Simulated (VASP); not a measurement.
Set up this calculation in VASP 6.6.1, as the native input.

* Task: single point
* Functional: PBE
* Dispersion: D3(BJ)
* Potentials or basis: VASP PAW PBE potentials, release 64 (Se, Bi_d)
* Cutoff: 400 eV
* k mesh: 12 × 12 × 1
* Occupations: gaussian, width 0.04 eV
* Spin: no spin polarisation
* Dipole correction: yes
* Further INCAR settings: ALGO = Normal; EDIFF = 1e-06; NBANDS = 32; NELMDL = -8

The structure of Bi2Se3 lies in POSCAR:

```
Bi2Se3
1.0
    4.2433255413      0.0000000000      0.0000000000
   -2.1216627707      3.6748277153      0.0000000000
    0.0000000000      0.0000000000     28.6800000000
Se Bi
3 2
Direct
    0.0000000000      0.0000000000      0.4942749195
    0.3333333333      0.6666666667      0.6129103231
    0.6666666667      0.3333333333      0.7317313052
    0.6666666667      0.3333333333      0.5471171876
    0.0000000000      0.0000000000      0.6787864429
```

The input as run:

INCAR

```
SYSTEM = Bi2Se3
PREC     = Accurate       ! precision mode
ENCUT    = 400            ! plane-wave cutoff, eV
EDIFF    = 1E-6           ! SCF threshold, eV
ISMEAR   = 0              ! smearing method
SIGMA    = 0.04           ! smearing width, eV
LREAL    = .False.        ! projectors in reciprocal space
LASPH    = .True.         ! aspherical terms in the spheres
NELM     = 120            ! most SCF steps
ALGO     = Normal         ! electronic algorithm
ISIF     = 2              ! what is computed and relaxed
LWAVE    = .False.        ! write WAVECAR
LCHARG   = .True.         ! write CHGCAR
LDIPOL   = .True.       
IDIPOL   = 3            
DIPOL    = 0.5 0.5 0.613
GGA      = PE             ! functional
IVDW     = 12             ! dispersion correction
LELF     = .True.         ! ELF
LVHAR    = .True.       
LVACPOTAV= .True.       
NBANDS   = 32             ! bands
GGA_COMPAT= .False.      
NELMDL   = -8
```

KPOINTS

```
regular mesh
0
Gamma
  12 12 1
  0 0 0
```

Potentials or basis: VASP PAW PBE potentials, release 64 (Se, Bi_d).

Launch:

```bash
$ cat potpaw_PBE.64/Se/POTCAR potpaw_PBE.64/Bi_d/POTCAR > POTCAR
$ mpirun -np 1 vasp_std > vasp.out
```

It gave:

| Item | Value |
| --- | --- |
| Largest force | 0.031 eV/Å |
| Band gap on the k mesh | 0.67 eV (least direct gap 1.14 eV) |
| Dispersion energy per atom | -0.306 eV |

Caveat: spin-orbit coupling is left out, which moves the levels of the heavy elements.

It took 5 min on 1 thread of Intel Xeon 8481C (shared host), peak memory 0.49 GiB.
